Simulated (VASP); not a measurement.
TaInS3, 10 atoms in the cell. Symmetry: I4/mcm, No. 140, tetragonal system. Conventional cell: a = 6.638 Å, b = 6.638 Å, c = 9.879 Å, α = 90.00°, β = 90.00°, γ = 90.00°. Within 3.2 Å of Ta (site symmetry 4/m) lie 6 S at 2.43 to 2.47 Å. In (site symmetry -42m) has 12 S at 3.00 to 3.87 Å and 8 Ta at 4.14 Å within 4.2 Å. Within 3.2 Å of S (site symmetry m2m) lie 2 Ta at 2.43 Å and 2 In at 3.00 Å. S (site symmetry 422) has 2 Ta at 2.47 Å and 4 In at 3.32 Å and 8 S at 3.47 Å within 3.5 Å. 

```yaml
Program: VASP 6.6.1
Task: single point
Functional: PBE
Potentials_or_basis: VASP PAW PBE potentials, release 64 (Ta_pv, In_d, S)
Cutoff: 520 eV
k_mesh: 4 × 4 × 4
Occupations: gaussian, width 0.1 eV
Spin: no spin polarisation
Dipole_correction: no
Further_INCAR_settings: ALGO = Normal; EDIFF = 1e-06; NBANDS = 53
```

Potentials or basis: VASP PAW PBE potentials, release 64 (Ta_pv, In_d, S).

Command:

```console
$ cat potpaw_PBE.64/Ta_pv/POTCAR potpaw_PBE.64/In_d/POTCAR potpaw_PBE.64/S/POTCAR > POTCAR
$ mpirun -np 1 vasp_std > vasp.out
```

Hardware: 1 thread of Intel(R) Xeon(R) 6975P-C (Granite Rapids) (shared host).

Estimate the wall time of this run.

Wall time 2.6 min on 1 thread of Intel(R) Xeon(R) 6975P-C (Granite Rapids), with other jobs on the host, peak memory 0.47 GiB. Counts: scf iterations 15, k points 13.
